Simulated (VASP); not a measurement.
# PtSe2 (P-3m1) in VASP: a series of runs

The runs below take PtSe2 through single point, with PBE+D4, RPBE+D4.

Program: VASP 6.6.1. These are calculated values, not measurements. Logs are shortened: lines on timing, memory, paths and dates and some standing lists are left out, and cuts for length are marked.

## Step 1: The cell of the first run

It takes space group P-3m1 (No. 164, trigonal). The conventional cell has a = 3.779 Å, b = 3.779 Å, c = 4.874 Å, α = 90.00°, β = 90.00°, γ = 120.00°. Within 3.3 Å of Pt (site symmetry -3m) lie 6 Se at 2.53 Å. Within 3.4 Å of Se (site symmetry 3m) lie 3 Pt at 2.53 Å and 6 Se at 3.18 to 3.37 Å.

## Step 2: Single point, PBE+D4 (20.09 Å³/atom)

INCAR

```
SYSTEM = PtSe2
PREC = Accurate
ENCUT = 500
EDIFF = 1E-6
ISMEAR = 0
SIGMA = 0.05
LREAL = .FALSE.
LASPH = .TRUE.
NELM = 120
ALGO = Normal
ISIF = 2
LWAVE = .FALSE.
LCHARG = .FALSE.
GGA = PE
IVDW = 13
NBANDS = 18
GGA_COMPAT = .FALSE.
```

KPOINTS

```
regular mesh
0
G
  8 8 6
  0 0 0
```

POSCAR

```
PtSe2
1.0
    3.7787817953      0.0000000001      0.0000000000
   -1.8893908977      3.2725210301      0.0000000000
    0.0000000000      0.0000000000      4.8743643833
Pt Se
1 2
Direct
    0.0000000000      0.0000000000      0.0000000000
    0.3333333333      0.6666666667      0.2631348157
    0.6666666667      0.3333333333      0.7368651843
```

Potentials or basis: VASP PAW PBE potentials, release 64 (Pt, Se).

Command:

```
$ cat potpaw_PBE.64/Pt/POTCAR potpaw_PBE.64/Se/POTCAR > POTCAR
$ mpirun -np 1 vasp_std > vasp.out
```

OUTCAR:

```text
SYSTEM = PtSe2
   PREC = Accurate
   ENCUT = 500
   EDIFF = 1E-6
   ISMEAR = 0
   LREAL = .FALSE.
   LASPH = .TRUE.
   NELM = 120
   ISIF = 2
   GGA = PE
   IVDW = 13

 ion  position               nearest neighbor table
   1  0.000  0.000  0.000-   2 2.53   3 2.53   3 2.53   2 2.53   3 2.53   2 2.53
   2  0.333  0.667  0.263-   1 2.53   1 2.53   1 2.53
   3  0.667  0.333  0.737-   1 2.53   1 2.53   1 2.53

  LATTYP: Found a hexagonal cell.
 ALAT       =     3.7787817953
 C/A-ratio  =     1.2899301011

  Lattice vectors:

 A1 = (   3.7787817953,   0.0000000001,   0.0000000000)
 A2 = (  -1.8893908977,   3.2725210301,   0.0000000000)
 A3 = (   0.0000000000,   0.0000000000,   4.8743643833)

Analysis of symmetry for initial positions (statically):
=====================================================================
 Subroutine PRICEL returns:
 Original cell was already a primitive cell.

 Routine SETGRP: Setting up the symmetry group for a
 hexagonal supercell.

 Subroutine GETGRP returns: Found 12 space group operations
 (whereof 12 operations were pure point group operations)
 out of a pool of 24 trial point group operations.

The static configuration has the point symmetry D_3d.

Analysis of symmetry for dynamics (positions and initial velocities):
=====================================================================
 Subroutine PRICEL returns:
 Original cell was already a primitive cell.

 Routine SETGRP: Setting up the symmetry group for a
 hexagonal supercell.

 Subroutine GETGRP returns: Found 12 space group operations
 (whereof 12 operations were pure point group operations)
 out of a pool of 24 trial point group operations.

The dynamic configuration has the point symmetry D_3d.

 Subroutine INISYM returns: Found 12 space group operations
 (whereof 12 operations are pure point group operations),
 and found     1 'primitive' translations

----------------------------------------------------------------------------------------

                                     Primitive cell

  volume of cell :      60.2771

  direct lattice vectors                    reciprocal lattice vectors
     3.778781795  0.000000000  0.000000000     0.264635550  0.152787406  0.000000000
    -1.889390898  3.272521030  0.000000000    -0.000000000  0.305574812  0.000000000
     0.000000000  0.000000000  4.874364383     0.000000000  0.000000000  0.205154954

  length of vectors
     3.778781795  3.778781795  4.874364383     0.305574812  0.305574812  0.205154954

  position of ions in fractional coordinates (direct lattice)
     0.000000000  0.000000000  0.000000000
     0.333333333  0.666666667  0.263134816
     0.666666667  0.333333333  0.736865184

  ion indices of the primitive-cell ions
   primitive index   ion index
                 1           1
                 2           2
                 3           3

----------------------------------------------------------------------------------------

 KPOINTS: regular mesh

Automatic generation of k-mesh.
 Grid dimensions read from file:
 generate k-points for:    8    8    6

 Generating k-lattice:

  Cartesian coordinates                     Fractional coordinates (reciprocal lattice)
     0.033079444  0.019098426  0.000000000     0.125000000  0.000000000  0.000000000
    -0.000000000  0.038196852  0.000000000    -0.000000000  0.125000000  0.000000000
     0.000000000  0.000000000  0.034192492     0.000000000  0.000000000  0.166666667

  Length of vectors
     0.038196852  0.038196852  0.034192492

  Shift w.r.t. Gamma in fractional coordinates (k-lattice)
     0.000000000  0.000000000  0.000000000

 Subroutine IBZKPT returns following result:
 ===========================================

 Found     50 irreducible k-points:

 Following reciprocal coordinates:
            Coordinates               Weight
  0.000000  0.000000  0.000000      1.000000
  0.125000  0.000000  0.000000      6.000000
  0.250000  0.000000  0.000000      6.000000
  0.375000  0.000000  0.000000      6.000000
  0.500000  0.000000  0.000000      3.000000
  0.125000  0.125000  0.000000      6.000000
[... 16 lines left out ...]
 -0.125000  0.500000  0.166667     12.000000
  0.250000  0.250000  0.166667     12.000000
 [... further k-points ...]
   k-points           NKPTS =     50   k-points in BZ     NKDIM =     50   number of bands    NBANDS=     18
   number of dos      NEDOS =    301   number of ions     NIONS =      3
   total plane-waves  NPLWV =  28224
   dimension x,y,z NGX =    28 NGY =   28 NGZ =   36
   dimension x,y,z NGXF=    56 NGYF=   56 NGZF=   72
   ions per type =               1   2
   NGX,Y,Z   is equivalent  to a cutoff of  12.32, 12.32, 12.28 a.u.
   NGXF,Y,Z  is equivalent  to a cutoff of  24.64, 24.64, 24.56 a.u.
 SYSTEM =  PtSe2
   PREC   = accura    normal or accurate (medium, high low for compatibility)
   ISTART =      0    job   : 0-new  1-cont  2-samecut
   ICHARG =      2    charge: 1-file 2-atom 10-const
   ISPIN  =      1    spin polarized calculation?
   LNONCOLLINEAR =      F non collinear calculations
   LSORBIT =      F    spin-orbit coupling
   LASPH  =      T    aspherical Exc in radial PAW
   ENCUT  =  500.0 eV  36.75 Ry    6.06 a.u.   6.89  6.89  8.89*2*pi/ulx,y,z
   NELM   =    120;   NELMIN=  2; NELMDL= -5     # of ELM steps
   EDIFF  = 0.1E-05   stopping-criterion for ELM
   LREAL  =      F    real-space projection
   EDIFFG = 0.1E-04   stopping-criterion for IOM
   NSW    =      0    number of steps for IOM
   IBRION =     -1    ionic relax: 0-MD 1-quasi-New 2-CG
   NFREE  =      0    steps in history (QN), initial steepest desc. (CG)
   ISIF   =      2    stress and relaxation
   ISYM   =      2    0-nonsym 1-usesym 2-fastsym
   POTIM  = 0.5000    time-step for ionic-motion
   TEBEG  =    0.0;   TEEND  =   0.0 temperature during run
   PSTRESS=    0.0 pullay stress
   NELECT =      22.0000    total number of electrons
   NUPDOWN=      -1.0000    fix difference up-down
   EMIN   =  10.00;   EMAX   =-10.00  energy-range for DOS
   EFERMI =   0.00;   METHOD = LEGACY
   ISMEAR =     0;   SIGMA  =   0.05  broadening in eV -4-tet -1-fermi 0-gaus
   EFERMI_NEDOS =   21; number of points for ismear=-14 and -15
   IALGO  =     38    algorithm
   IMIX   =      4    mixing-type and parameters
     AMIX     =   0.40;   BMIX     =  1.00
     AMIX_MAG =   1.60;   BMIX_MAG =  1.00
  volume/ion in A,a.u.               =      20.09       135.59
  Fermi-wavevector in a.u.,A,eV,Ry     =   1.169944  2.210873 18.623224  1.368768
  Thomas-Fermi vector in A             =   2.306409
   LORBIT       =      0    0 simple, 1 ext, 2 COOP (PROOUT), +10 PAW based schemes
   GGA     = PE    functional components
   LHFCALC =     F    Hartree Fock is set to
   AEXX    =    0.0000 exact exchange contribution
   IVDW    =    13    specifies the selected vdW correction
   LEPSILON=     F    determine dielectric tensor
   LRPA    =     F    only Hartree local field effects (RPA)
 non-spin polarized calculation
 Gauss-broadening in eV      SIGMA  =   0.05
  energy-cutoff  :      500.00
  volume of cell :       60.28
 maximum number of plane-waves:      1552
   NGX = 13   NGY = 13   NGZ = 17

 number of electron      21.9999998 magnetization

 Free energy of the ion-electron system (eV)
  ---------------------------------------------------
  ext. energy  EPLUGINS =         0.00000000
  ---------------------------------------------------
  free energy    TOTEN  =       -14.22183632 eV

  energy without entropy =      -14.22094258  energy(sigma->0) =      -14.22138945

 E-fermi :   6.5430     XC(G=0): -10.7419

 val. band max:        6.5173720464   @ k =   0.3750   0.2500   0.0000
 cond. band min:       6.5448472300   @ k =   0.1250   0.1250   0.5000
 fundamental gap:      0.0274751837
 Fermi energy:         6.5429757376

 k-point     1 :       0.0000    0.0000    0.0000
  band No.  band energies     occupation
      1      -9.0374      2.00000
      2      -6.0597      2.00000
      3      -0.5011      2.00000
      4       0.3574      2.00000
      5       0.3574      2.00000
      6       2.7685      2.00000
[... 10 lines left out ...]
     17      13.8084      0.00000
     18      18.2806      0.00000

 k-point     2 :       0.1250    0.0000    0.0000
  band No.  band energies     occupation
      1      -8.8729      2.00000
      2      -6.1499      2.00000
      3      -0.2949      2.00000
      4       0.4642      2.00000
      5       0.5123      2.00000
      6       2.5206      2.00000
[... 10 lines left out ...]
     17      14.2905      0.00000
     18      16.3161      0.00000

 k-point     3 :       0.2500    0.0000    0.0000
  band No.  band energies     occupation
      1      -8.4164      2.00000
      2      -6.3827      2.00000
      3       0.2418      2.00000
      4       0.7321      2.00000
      5       0.8948      2.00000
      6       1.5521      2.00000
[... 10 lines left out ...]
     17      14.7421      0.00000
     18      14.9103      0.00000

 k-point     4 :       0.3750    0.0000    0.0000
  band No.  band energies     occupation
      1      -7.7914      2.00000
      2      -6.7043      2.00000
      3      -0.0202      2.00000
      4       0.9849      2.00000
      5       1.0766      2.00000
      6       1.8736      2.00000
[... 375 lines left out ...]
      4       0.8082      2.00000
      5       1.5662      2.00000
      6       1.5828      2.00000
[... 10 lines left out ...]
     17      15.8732      0.00000
     18      16.1664      0.00000

 k-point    23 :      -0.1250    0.5000    0.1667
  band No.  band energies     occupation
      1      -7.4509      2.00000
      2      -6.8171      2.00000
      3      -0.4762      2.00000
      4       0.6055      2.00000
      5       1.1604      2.00000
      6       2.1985      2.00000
[... 10 lines left out ...]
     17      15.5573      0.00000
     18      16.6879      0.00000

 k-point    24 :       0.2500    0.2500    0.1667
  band No.  band energies     occupation
      1      -7.4573      2.00000
      2      -6.8194      2.00000
      3       0.0088      2.00000
      4       0.5377      2.00000
      5       0.9237      2.00000
      6       1.7832      2.00000
[... 10 lines left out ...]
     17      14.7075      0.00000
     18      15.6674      0.00000

 [... further k-points ...]

------------------------ aborting loop because EDIFF is reached ----------------------------------------

  DFT-D4 for vdW energy calculation

  Edisp (eV):   -1.51819

  FORCE on cell =-STRESS in cart. coord.  units (eV):
  Direction    XX          YY          ZZ          XY          YZ          ZX
  --------------------------------------------------------------------------------------
  -------------------------------------------------------------------------------------
  Total      -0.33717    -0.33717    -0.34783    -0.00000    -0.00000     0.00000
  in kB      -8.96194    -8.96194    -9.24552    -0.00000    -0.00000     0.00000
  external pressure =       -9.06 kB  Pullay stress =        0.00 kB

 VOLUME and BASIS-vectors are now :
 -----------------------------------------------------------------------------
  energy-cutoff  :      500.00
  volume of cell :       60.28
      direct lattice vectors                 reciprocal lattice vectors
     3.778781795  0.000000000  0.000000000     0.264635550  0.152787406  0.000000000
    -1.889390898  3.272521030  0.000000000    -0.000000000  0.305574812  0.000000000
     0.000000000  0.000000000  4.874364383     0.000000000  0.000000000  0.205154954

 POSITION                                       TOTAL-FORCE (eV/Angst)
 -----------------------------------------------------------------------------------
      0.00000      0.00000      0.00000        -0.000000      0.000000      0.000000
     -0.00000      2.18168      1.28261        -0.000000      0.000000      0.005072
      1.88939      1.09084      3.59175         0.000000     -0.000000     -0.005072
 -----------------------------------------------------------------------------------
    total drift:                                0.000000      0.000000     -0.000000

  FREE ENERGIE OF THE ION-ELECTRON SYSTEM (eV)
  ---------------------------------------------------
  free  energy   TOTEN  =       -15.7400273095 eV

  energy  without entropy=      -15.7391335724  energy(sigma->0) =      -15.73958044
```

Run time: 35 s. Hardware: 1 thread of Intel Xeon (Emerald Rapids), shared host; peak memory 0.2 GiB.

Results:

| Item | Value |
| --- | --- |
| Free energy | -15.7400 eV |
| Pressure | -0.9 GPa |
| Largest force | 0.005 eV/Å |
| Band gap on the k mesh | zero (bands 11 and 12 overlap by 0.74 eV) |
| Dispersion energy per atom | -0.506 eV |

Forces on the atoms (eV/Å):
```
Pt   0.000  0.000  0.000
Se   0.000  0.000  0.005
Se   0.000  0.000 -0.005
```

Caveat: spin-orbit coupling is left out, which moves the levels of the heavy elements.

## Step 3: Single point, RPBE+D4 (19.47 Å³/atom)

This run uses another cell than the first one, of 19.47 Å³/atom.

INCAR

```
SYSTEM = PtSe2
PREC     = Accurate       ! precision mode
ENCUT    = 500            ! plane-wave cutoff, eV
EDIFF    = 1E-6           ! SCF threshold, eV
ISMEAR   = 0              ! smearing method
SIGMA    = 0.05           ! smearing width, eV
LREAL    = .False.        ! projectors in reciprocal space
LASPH    = .True.         ! aspherical terms in the spheres
NELM     = 120            ! most SCF steps
ALGO     = Normal         ! electronic algorithm
ISIF     = 2              ! what is computed and relaxed
LWAVE    = .False.        ! write WAVECAR
LCHARG   = .True.         ! write CHGCAR
GGA      = RP             ! functional
IVDW     = 13             ! dispersion correction
LELF     = .True.         ! ELF
LVHAR    = .True.       
NBANDS   = 18             ! bands
GGA_COMPAT= .False.
```

KPOINTS

```
Automatic mesh
0
Gamma
  8 8 6
  0 0 0
```

POSCAR

```
PtSe2
1.0
    3.7700186792      0.0000000001      0.0000000000
   -1.8850093397      3.2649319489      0.0000000000
    0.0000000000      0.0000000000      4.7462116886
Pt Se
1 2
Direct
    0.0000000000      0.0000000000      0.0000000000
    0.3333333333      0.6666666667      0.2702565126
    0.6666666667      0.3333333333      0.7297434874
```

Potentials or basis: VASP PAW PBE potentials, release 64 (Pt, Se).

Command:

```
$ cat potpaw_PBE.64/Pt/POTCAR potpaw_PBE.64/Se/POTCAR > POTCAR
$ mpirun -np 1 vasp_std > vasp.out
```

OUTCAR:

```text
SYSTEM = PtSe2
   PREC = Accurate
   ENCUT = 500
   EDIFF = 1E-6
   ISMEAR = 0
   LREAL = .False.
   LASPH = .True.
   NELM = 120
   ISIF = 2
   GGA = RP
   IVDW = 13

 ion  position               nearest neighbor table
   1  0.000  0.000  0.000-   2 2.53   3 2.53   3 2.53   2 2.53   3 2.53   2 2.53
   2  0.333  0.667  0.270-   1 2.53   1 2.53   1 2.53
   3  0.667  0.333  0.730-   1 2.53   1 2.53   1 2.53

  LATTYP: Found a hexagonal cell.
 ALAT       =     3.7700186792
 C/A-ratio  =     1.2589358548

  Lattice vectors:

[... 696 lines left out ...]
  DFT-D4 for vdW energy calculation

  Edisp (eV):   -3.12036

  FORCE on cell =-STRESS in cart. coord.  units (eV):
  Direction    XX          YY          ZZ          XY          YZ          ZX
  --------------------------------------------------------------------------------------
  -------------------------------------------------------------------------------------
  Total      -0.58543    -0.58543    -0.57030     0.00000     0.00000     0.00000
  in kB     -16.05536   -16.05536   -15.64035     0.00000     0.00000     0.00000
  external pressure =      -15.92 kB  Pullay stress =        0.00 kB

 VOLUME and BASIS-vectors are now :
 -----------------------------------------------------------------------------
  energy-cutoff  :      500.00
  volume of cell :       58.42
      direct lattice vectors                 reciprocal lattice vectors
     3.770018679  0.000000000  0.000000000     0.265250675  0.153142549  0.000000000
    -1.885009340  3.264931949  0.000000000    -0.000000000  0.306285097  0.000000000
     0.000000000  0.000000000  4.746211689     0.000000000  0.000000000  0.210694353

 POSITION                                       TOTAL-FORCE (eV/Angst)
 -----------------------------------------------------------------------------------
      0.00000      0.00000      0.00000        -0.000000      0.000000      0.000000
     -0.00000      2.17662      1.28269         0.000000     -0.000000      0.006670
      1.88501      1.08831      3.46352        -0.000000      0.000000     -0.006670
 -----------------------------------------------------------------------------------
    total drift:                               -0.000000      0.000000     -0.000000

  FREE ENERGIE OF THE ION-ELECTRON SYSTEM (eV)
  ---------------------------------------------------
  free  energy   TOTEN  =       -15.8511571818 eV

  energy  without entropy=      -15.8504749997  energy(sigma->0) =      -15.85081609
```

stdout:

```text
POSCAR found type information on POSCAR PtSe
 POSCAR found :  2 types and       3 ions
 scaLAPACK will be used
 -----------------------------------------------------------------------------
|                                                                             |
|                                                                             |
|     You enforced a specific xc type in the INCAR file but a different       |
|     I HOPE YOU KNOW WHAT YOU ARE DOING!                                     |
|                                                                             |
 -----------------------------------------------------------------------------

 LDA part: xc-table for (Slater+PW92), standard interpolation
 POSCAR, INCAR and KPOINTS ok, starting setup
 FFT: planning ... GRIDC
 FFT: planning ... GRID_SOFT
 FFT: planning ... GRID
 WAVECAR not read
 entering main loop
```

Wall time 43 s (1 thread of Intel Xeon (Emerald Rapids), shared host); peak memory 0.2 GiB.

What came out:

```yaml
Free_energy: -15.8512 eV
Pressure: -1.6 GPa
Largest_force: 0.007 eV/Å
Band_gap_on_the_k_mesh: zero (bands 11 and 12 overlap by 0.89 eV)
Dispersion_energy_per_atom: -1.040 eV
```

Forces on the atoms (eV/Å):
```
Pt   0.000  0.000  0.000
Se   0.000  0.000  0.007
Se   0.000  0.000 -0.007
```

Levels at points of the mesh, in eV from the Fermi level:
| k point | band 8 | band 9 | band 10 | band 11 | band 12 | band 13 | band 14 | band 15 |
| --- | --- | --- | --- | --- | --- | --- | --- | --- |
| (0.00, 0.00, 0.00) | -2.47 | -1.00 | -1.00 | 0.85 | 0.96 | 0.96 | 3.36 | 4.25 |
| (0.50, 0.00, 0.00) | -3.59 | -3.31 | -3.25 | -2.92 | 0.48 | 2.59 | 5.18 | 6.27 |
| (0.00, 0.00, 0.50) | -2.89 | -1.82 | -1.82 | -1.70 | 2.38 | 2.38 | 5.11 | 6.55 |
| (0.50, 0.00, 0.50) | -3.33 | -3.06 | -2.53 | -1.05 | 0.51 | 1.51 | 5.03 | 5.10 |

Caveat: the dispersion term is far too large for a dense solid, which distorts pressure and volume; the PAW data sets were made with another functional, which shifts forces and pressure a little; spin-orbit coupling is left out, which moves the levels of the heavy elements.

[end of part 1 of 2]

The gap in the log of VASP goes by the Fermi energy; the results here count the filled bands.